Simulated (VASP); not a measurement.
Write the native input for VASP 6.6.1 that does the following.

| Item | Value |
| --- | --- |
| Task | single point |
| Functional | PBE |
| Potentials or basis | VASP PAW PBE potentials, release 64 (Al, N) |
| Cutoff | 520 eV |
| k mesh | 9 × 7 × 1 |
| Occupations | gaussian, width 0.1 eV |
| Spin | no spin polarisation |
| Dipole correction | yes |
| Further INCAR settings | ALGO = Normal; EDIFF = 1e-06; NBANDS = 16; NELMDL = -8 |

The structure of Al4N lies in POSCAR:

```
Al4N
1.0
    2.8567582918      0.0000000000      0.0000000000
    0.0000000000      4.0400663207      0.0000000000
    0.0000000000      0.0000000000     19.7432786975
Al N
4 1
Direct
    0.5000000000      0.5000000000      0.2026005944
    0.0000000000      0.0000000000      0.2749482105
    0.5000000000      0.5000000000      0.3495466415
    0.0000000000      0.0000000000      0.4175232910
    0.3333333333      0.5000000000      0.4370205639
```

The input as run:

INCAR

```
SYSTEM = Al4N
PREC = Accurate
ENCUT = 520
EDIFF = 1E-6
ISMEAR = 0
SIGMA = 0.1
LREAL = .False.
LASPH = .True.
NELM = 120
ALGO = Normal
ISIF = 2
LWAVE = .False.
LCHARG = .False.
LDIPOL = .True.
IDIPOL = 3
DIPOL = 0.5 0.5 0.336
GGA = PE
NBANDS = 16
GGA_COMPAT = .False.
NELMDL = -8
```

KPOINTS

```
Automatic mesh
0
Gamma
  9 7 1
  0 0 0
```

Potentials or basis: VASP PAW PBE potentials, release 64 (Al, N).

Run with:

```console
$ cat potpaw_PBE.64/Al/POTCAR potpaw_PBE.64/N/POTCAR > POTCAR
$ mpirun -np 1 vasp_std > vasp.out
```

Results of the run:

```
Largest force          : 1.468 eV/Å
Band gap on the k mesh : zero (an odd number of electrons rules out a gap without spin polarisation)
```

It took 2.1 min on 1 thread of Intel Xeon 8481C, with other jobs on the host, peak memory 0.35 GiB.
